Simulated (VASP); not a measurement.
# Co (Fm-3m) in VASP: single point with HSE06

Aim: the single point of Co with HSE06.

Everything below comes from runs of VASP 6.6.1. Logs are shortened: lines on timing, memory, paths and dates and some standing lists are left out, and cuts for length are marked.

**1. The cell of the first run**

The structure is cubic, space group Fm-3m (No. 225). The conventional cell has a = 3.458 Å, b = 3.458 Å, c = 3.458 Å, α = 90.00°, β = 90.00°, γ = 90.00°. Within 3.2 Å of Co (site symmetry m-3m) lie 12 Co at 2.45 Å.

This isn't the form of Co at room conditions, which is hcp.

**2. Single point, HSE06**

Contents of POSCAR:

```
Co
1.0
    0.0000000000      1.7289085811      1.7289085811
    1.7289085811      0.0000000000      1.7289085811
    1.7289085811      1.7289085811      0.0000000000
Co
1
Direct
    0.0000000000      0.0000000000      0.0000000000
```

Contents of INCAR.step1:

```
PREC = Accurate
ENCUT = 450
EDIFF = 1E-5
ISMEAR = -1
SIGMA = 0.1
LREAL = F
LASPH = T
NELM = 120
ALGO = Normal
ISIF = 2
LWAVE = T
LCHARG = F
GGA = PE
NBANDS = 10
GGA_COMPAT = F
KPAR = 8
```

Contents of INCAR.step2:

```
PREC = Accurate
ENCUT = 450
EDIFF = 1E-6
ISMEAR = -1
SIGMA = 0.1
LREAL = F
LASPH = T
NELM = 120
ALGO = Normal
ISIF = 2
LWAVE = F
LCHARG = F
GGA = PE
LHFCALC = T
HFSCREEN = 0.2079
PRECFOCK = Normal
ISTART = 1
NBANDS = 10
GGA_COMPAT = F
KPAR = 8
```

Contents of KPOINTS:

```
Automatic mesh
0
Gamma
  8 8 8
```

Potentials or basis: VASP PAW PBE potentials, release 64 (Co).

On the command line:

```console
cat potpaw_PBE.64/Co/POTCAR > POTCAR
cp INCAR.step1 INCAR
mpirun -np 8 vasp_std > vasp.out
cp INCAR.step2 INCAR
mpirun -np 8 vasp_std > vasp.out
```

OUTCAR:

```text
PREC = Accurate
   ENCUT = 450
   EDIFF = 1E-6
   ISMEAR = -1
   LREAL = F
   LASPH = T
   NELM = 120
   ISIF = 2
   GGA = PE
   LHFCALC = T
   HFSCREEN = 0.2079
   PRECFOCK = Normal
   ISTART = 1

 ion  position               nearest neighbor table
   1  0.000  0.000  0.000-

  LATTYP: Found a face centered cubic cell.
 ALAT       =     3.4578171622

  Lattice vectors:

 A1 = (   0.0000000000,   1.7289085811,   1.7289085811)
 A2 = (   1.7289085811,   0.0000000000,   1.7289085811)
 A3 = (   1.7289085811,   1.7289085811,   0.0000000000)

Analysis of symmetry for initial positions (statically):
=====================================================================
 Subroutine PRICEL returns:
 Original cell was already a primitive cell.

 Routine SETGRP: Setting up the symmetry group for a
 face centered cubic supercell.

 Subroutine GETGRP returns: Found 48 space group operations
 (whereof 48 operations were pure point group operations)
 out of a pool of 48 trial point group operations.

The static configuration has the point symmetry O_h .

Analysis of symmetry for dynamics (positions and initial velocities):
=====================================================================
 Subroutine PRICEL returns:
 Original cell was already a primitive cell.

 Routine SETGRP: Setting up the symmetry group for a
 face centered cubic supercell.

 Subroutine GETGRP returns: Found 48 space group operations
 (whereof 48 operations were pure point group operations)
 out of a pool of 48 trial point group operations.

The dynamic configuration has the point symmetry O_h .

 Subroutine INISYM returns: Found 48 space group operations
 (whereof 48 operations are pure point group operations),
 and found     1 'primitive' translations

----------------------------------------------------------------------------------------

                                     Primitive cell

  volume of cell :      10.3358

  direct lattice vectors                    reciprocal lattice vectors
     0.000000000  1.728908581  1.728908581    -0.289199791  0.289199791  0.289199791
     1.728908581  0.000000000  1.728908581     0.289199791 -0.289199791  0.289199791
     1.728908581  1.728908581  0.000000000     0.289199791  0.289199791 -0.289199791

  length of vectors
     2.445045963  2.445045963  2.445045963     0.500908731  0.500908731  0.500908731

  position of ions in fractional coordinates (direct lattice)
     0.000000000  0.000000000  0.000000000

  ion indices of the primitive-cell ions
   primitive index   ion index
                 1           1

----------------------------------------------------------------------------------------

 KPOINTS: Automatic mesh

Automatic generation of k-mesh.
 Grid dimensions read from file:
 generate k-points for:    8    8    8

 Generating k-lattice:

  Cartesian coordinates                     Fractional coordinates (reciprocal lattice)
    -0.036149974  0.036149974  0.036149974     0.125000000  0.000000000  0.000000000
     0.036149974 -0.036149974  0.036149974     0.000000000  0.125000000  0.000000000
     0.036149974  0.036149974 -0.036149974     0.000000000  0.000000000  0.125000000

  Length of vectors
     0.062613591  0.062613591  0.062613591

  Shift w.r.t. Gamma in fractional coordinates (k-lattice)
     0.000000000  0.000000000  0.000000000

 Subroutine IBZKPT returns following result:
 ===========================================

 Found     29 irreducible k-points:

 Following reciprocal coordinates:
            Coordinates               Weight
  0.000000  0.000000  0.000000      1.000000
  0.125000  0.000000  0.000000      8.000000
  0.250000  0.000000  0.000000      8.000000
  0.375000  0.000000  0.000000      8.000000
  0.500000  0.000000  0.000000      4.000000
  0.125000  0.125000  0.000000      6.000000
[... 16 lines left out ...]
  0.500000  0.250000  0.125000     48.000000
 -0.375000  0.250000  0.125000     24.000000
 [... further k-points ...]
   k-points           NKPTS =     29   k-points in BZ     NKDIM =    512   number of bands    NBANDS=     10
   number of dos      NEDOS =    301   number of ions     NIONS =      1
   total plane-waves  NPLWV =   5832
   dimension x,y,z NGX =    18 NGY =   18 NGZ =   18
   dimension x,y,z NGXF=    36 NGYF=   36 NGZF=   36
   ions per type =               1
   NGX,Y,Z   is equivalent  to a cutoff of  12.24, 12.24, 12.24 a.u.
   NGXF,Y,Z  is equivalent  to a cutoff of  24.48, 24.48, 24.48 a.u.
 SYSTEM =  unknown system
   PREC   = accura    normal or accurate (medium, high low for compatibility)
   ISTART =      1    job   : 0-new  1-cont  2-samecut
   ICHARG =      0    charge: 1-file 2-atom 10-const
   ISPIN  =      1    spin polarized calculation?
   LNONCOLLINEAR =      F non collinear calculations
   LSORBIT =      F    spin-orbit coupling
   LASPH  =      T    aspherical Exc in radial PAW
   ENCUT  =  450.0 eV  33.07 Ry    5.75 a.u.   4.23  4.23  4.23*2*pi/ulx,y,z
   NELM   =    120;   NELMIN=  2; NELMDL=  0     # of ELM steps
   EDIFF  = 0.1E-05   stopping-criterion for ELM
   LREAL  =      F    real-space projection
   EDIFFG = 0.1E-04   stopping-criterion for IOM
   NSW    =      0    number of steps for IOM
   IBRION =     -1    ionic relax: 0-MD 1-quasi-New 2-CG
   NFREE  =      0    steps in history (QN), initial steepest desc. (CG)
   ISIF   =      2    stress and relaxation
   ISYM   =      3    0-nonsym 1-usesym 2-fastsym
   POTIM  = 0.5000    time-step for ionic-motion
   TEBEG  =    0.0;   TEEND  =   0.0 temperature during run
   PSTRESS=    0.0 pullay stress
   NELECT =       9.0000    total number of electrons
   NUPDOWN=      -1.0000    fix difference up-down
   EMIN   =  10.00;   EMAX   =-10.00  energy-range for DOS
   EFERMI =   0.00;   METHOD = LEGACY
   ISMEAR =    -1;   SIGMA  =   0.10  broadening in eV -4-tet -1-fermi 0-gaus
   EFERMI_NEDOS =   21; number of points for ismear=-14 and -15
   IALGO  =     38    algorithm
   IMIX   =      1    mixing-type and parameters
     AMIX     =   0.40;   BMIX     =  1.00
     AMIX_MAG =   1.60;   BMIX_MAG =  1.00
  volume/ion in A,a.u.               =      10.34        69.75
  Fermi-wavevector in a.u.,A,eV,Ry     =   1.563293  2.954195 33.251062  2.443884
  Thomas-Fermi vector in A             =   2.666085
   LORBIT       =      0    0 simple, 1 ext, 2 COOP (PROOUT), +10 PAW based schemes
   GGA     = PE    functional components
   LHFCALC =     T    Hartree Fock is set to
   PRECFOCK=normal    Normal, Fast or Accurate (Low or Medium for compatibility)
   ENCUT4O =  -1.0   cutoff for four orbital integrals eV
   NKREDX  =     1    reduce k-point grid by
   NKREDY  =     1    reduce k-point grid by
   NKREDZ  =     1    reduce k-point grid by
   AEXX    =    0.2500 exact exchange contribution
   HFSCREEN=    0.2079 screening length (either q_TF or 0.3 A-1)
   HFSCREENC=   0.2079 screening length for correlation (either q_TF or 0.3 A-1)
   ENCUTFOCK=  -1.0 apply spherical cutoff to Coloumb kernel
   IVDW    =     0    specifies the selected vdW correction
   LEPSILON=     F    determine dielectric tensor
   LRPA    =     F    only Hartree local field effects (RPA)
 non-spin polarized calculation
  energy-cutoff  :      450.00
  volume of cell :       10.34
 maximum number of plane-waves:       229
 NGX is ok and might be reduce to    18

 number of electron       8.9999992 magnetization

 Free energy of the ion-electron system (eV)
  ---------------------------------------------------
  ext. energy  EPLUGINS =         0.00000000
  ---------------------------------------------------
  free energy    TOTEN  =        -8.01476274 eV

  energy without entropy =       -7.96695549  energy(sigma->0) =       -7.99085912

 E-fermi :  10.4180     XC(G=0): -11.1130

 val. band max:       10.3903838762   @ k =  -0.3750   0.1250   0.0000
 cond. band min:      10.4236587459   @ k =   0.5000   0.2500   0.1250
 fundamental gap:      0.0332748697
 Fermi energy:        10.4179715876

 k-point     1 :       0.0000    0.0000    0.0000
  band No.  band energies     occupation
      1       0.4319      2.00000
      2       8.0142      2.00000
      3       8.0142      2.00000
      4       8.0142      2.00000
      5       8.5221      2.00000
      6       8.5221      2.00000
      7      35.3414      0.00000
      8      40.6190      0.00000
      9      40.6190      0.00000
     10      40.6190      0.00000

 k-point     2 :       0.1250    0.0000    0.0000
  band No.  band energies     occupation
      1       1.1473      2.00000
      2       7.8205      2.00000
      3       8.1231      2.00000
      4       8.1231      2.00000
      5       8.5851      2.00000
      6       8.5851      2.00000
      7      33.6480      0.00000
      8      36.9683      0.00000
      9      39.9924      0.00000
     10      39.9924      0.00000

 k-point     3 :       0.2500    0.0000    0.0000
  band No.  band energies     occupation
      1       2.9909      2.00000
      2       7.6292      2.00000
      3       7.8241      2.00000
      4       7.8241      2.00000
      5       9.3740      1.99994
      6       9.3740      1.99994
      7      27.6539      0.00000
      8      35.7530      0.00000
      9      39.1666      0.00000
     10      39.1666      0.00000

 k-point     4 :       0.3750    0.0000    0.0000
  band No.  band energies     occupation
      1       4.5143      2.00000
      2       7.4572      2.00000
      3       7.4572      2.00000
      4       8.7806      2.00000
      5      10.3365      1.38643
      6      10.3365      1.38641
      7      21.9637      0.00000
      8      34.4699      0.00000
      9      38.6153      0.00000
     10      38.6153      0.00000
[... 222 lines left out ...]
 k-point    22 :       0.3750    0.2500    0.1250
  band No.  band energies     occupation
      1       4.2982      2.00000
      2       6.8500      2.00000
      3       7.4259      2.00000
      4       8.4729      2.00000
      5       9.5252      1.99973
      6      10.8349      0.03047
      7      28.5469      0.00000
      8      29.0614      0.00000
      9      34.5560      0.00000
     10      38.8834      0.00000

 k-point    23 :       0.5000    0.2500    0.1250
  band No.  band energies     occupation
      1       5.5085      2.00000
      2       6.5986      2.00000
      3       7.4084      2.00000
      4       8.2928      2.00000
      5      10.4237      0.97157
      6      13.0387      0.00000
      7      22.9030      0.00000
      8      28.4605      0.00000
      9      31.7992      0.00000
     10      39.3110      0.00000

 k-point    24 :      -0.3750    0.2500    0.1250
  band No.  band energies     occupation
      1       5.9158      2.00000
      2       6.1707      2.00000
      3       7.9764      2.00000
      4       8.0763      2.00000
      5      10.8605      0.02366
      6      15.3438      0.00000
      7      19.2295      0.00000
      8      28.8016      0.00000
      9      30.3386      0.00000
     10      38.7676      0.00000

 [... further k-points ...]

------------------------ aborting loop because EDIFF is reached ----------------------------------------

  FORCE on cell =-STRESS in cart. coord.  units (eV):
  Direction    XX          YY          ZZ          XY          YZ          ZX
  --------------------------------------------------------------------------------------
  -------------------------------------------------------------------------------------
  Total       -0.7458017     -0.7458017     -0.7458017      0.0000000      0.0000000      0.0000000
  in kB     -115.6080015   -115.6080015   -115.6080015      0.0000000      0.0000000      0.0000000
  external PRESSURE =    -115.6080015 kB  Pullay stress =       0.0000000 kB

 VOLUME and BASIS-vectors are now :
 -----------------------------------------------------------------------------
  energy-cutoff  :      450.00
  volume of cell :       10.34
      direct lattice vectors                 reciprocal lattice vectors
     0.000000000  1.728908581  1.728908581    -0.289199791  0.289199791  0.289199791
     1.728908581  0.000000000  1.728908581     0.289199791 -0.289199791  0.289199791
     1.728908581  1.728908581  0.000000000     0.289199791  0.289199791 -0.289199791

 POSITION                                       TOTAL-FORCE (eV/Angst)
 -----------------------------------------------------------------------------------
      0.00000      0.00000      0.00000        -0.000000     -0.000000      0.000000
 -----------------------------------------------------------------------------------
    total drift:                                0.000000      0.000000      0.000000

  FREE ENERGIE OF THE ION-ELECTRON SYSTEM (eV)
  ---------------------------------------------------
  free  energy   TOTEN  =        -8.0147627415 eV

  energy  without entropy=       -7.9669554888  energy(sigma->0) =       -7.99085912
```

Wall time 3.7 min (8 MPI ranks of Intel Xeon Platinum 8259CL at 2.50GHz (Skylake/Cascade Lake), shared host); peak memory 0.21 GiB.

What came out:

```
Free energy            : -8.0148 eV
Pressure               : -11.6 GPa
Band gap on the k mesh : zero (an odd number of electrons rules out a gap without spin polarisation)
```

Levels at points of the mesh, in eV from the Fermi level:
```tsv
k point	band 2	band 3	band 4	band 5	band 6	band 7
(0.00, 0.00, 0.00)	-2.40	-2.40	-2.40	-1.90	-1.90	24.92
(0.50, 0.00, 0.00)	-3.11	-3.11	0.05	0.35	0.35	8.57
(0.50, 0.50, 0.00)	-4.96	-0.88	1.08	1.08	3.33	11.87
```

Caveat: the k points lie up to 0.39 Å⁻¹ apart, too coarse for converged energies and pressures of a metal; the PAW data sets were made with another functional, which shifts forces and pressure a little; the run has no spin polarisation.

The gap in the log of VASP goes by the Fermi energy; the results here count the filled bands.